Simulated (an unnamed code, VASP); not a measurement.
# RbCl in VASP and in the unnamed code

INCAR

```
SYSTEM = RbCl
  PREC = Accurate
  ENCUT = 500
  EDIFF = 1E-6
  ISMEAR = 0
  SIGMA = 0.01
  LREAL = .FALSE.
  LASPH = .TRUE.
  NELM = 120
  ALGO = Normal
  ISIF = 2
  LWAVE = .FALSE.
  LCHARG = .FALSE.
  GGA = CA
  NBANDS = 15
  GGA_COMPAT = .FALSE.
```

File KPOINTS:

```
regular mesh
0
G
  6 6 6
  0 0 0
```

File POSCAR:

```
RbCl
1.0
    0.0000000000      3.1885419031      3.1885419031
    3.1885419031      0.0000000000      3.1885419031
    3.1885419031      3.1885419031      0.0000000000
Rb Cl
1 1
Direct
   -0.0015681149     -0.0015681149     -0.0015681149
    0.5000000000      0.5000000000      0.5000000000
```

Input for the unnamed code:

```yaml
crystal:
  lattice:
    - [0.0, 3.18854190311, 3.18854190311]
    - [3.18854190311, 0.0, 3.18854190311]
    - [3.18854190311, 3.18854190311, 0.0]
  atoms:
    - { symbol: Rb, position: [-0.001568114879, -0.001568114879, -0.001568114879] }
    - { symbol: Cl, position: [0.5, 0.5, 0.5] }
kpoints:
  mp_grid: { grid: [6, 6, 6] }
scf:
  occupations: { method: fixed }
  convergence: { dr2_threshold: 1.0e-10 }
hamiltonian:
  xc: lda
  pseudopotentials: { kind: all_electron, lapw: { basis_error: 0.0005 } }
output:
  forces: true
  stress: true
  eigenstates:
    kpoints:
      - [0.0, 0.0, 0.0]
      - [-0.5, 0.0, -0.5]
      - [0.0, -0.5, -0.5]
      - [-0.5, -0.5, 0.0]
      - [-0.5, 0.0, 0.0]
      - [0.0, -0.5, 0.0]
      - [0.0, 0.0, -0.5]
      - [-0.5, -0.5, -0.5]
  eigenvalues: true
```

Change from the starting cell: atom 1 moved by [-0.01, -0.01, -0.01] A.

Alike in both runs: task single point; functional LDA; k mesh 6 × 6 × 6; no spin polarisation.

|  | VASP | unnamed code |
| --- | --- | --- |
| version | VASP 6.6.1 | unnamed code |
| potentials or method | VASP PAW LDA potentials, release 64 (Rb_sv, Cl), cutoff 500 eV | all-electron LAPW, scalar-relativistic |
| occupations | gaussian, width 0.01 eV | fixed |

The unnamed code gave:

- gap on the k mesh at the Fermi level (eV): 4.85
- pressure (GPa): 0.0
- rms of the force components (eV/Å): 0.016

Question: Estimate VASP's values.

Answer: gap on the k mesh at the Fermi level (eV): 4.86; pressure (GPa): 0.0; rms of the force components (eV/Å): 0.016.

LDA's correlation is that of Perdew and Zunger in VASP and of Perdew and Wang (1992) in the unnamed code. Atom by atom the forces differ by 0.000 eV/Å (rms over components). The unnamed code ran all-electron here, and VASP with PAW potentials.

Cost of the runs:

|  | VASP | unnamed code |
| --- | --- | --- |
| wall time | not given | 12 s |
| run on | 1 core | 1 thread |
| processor | Intel Xeon Platinum 8375C (Ice Lake) | Arm Neoverse V2 |
| launch command | `mpirun -np 1 vasp_std > vasp.out` | `dft run input.yaml --threads 1 --pin off --max-ram 3072MiB --backend cpu --events-out ev --progress --plain --runs-dir out` |

Each run was timed once on a host shared with other jobs, which can slow it. A time includes anything else that the run computed. The unnamed code was a development build.
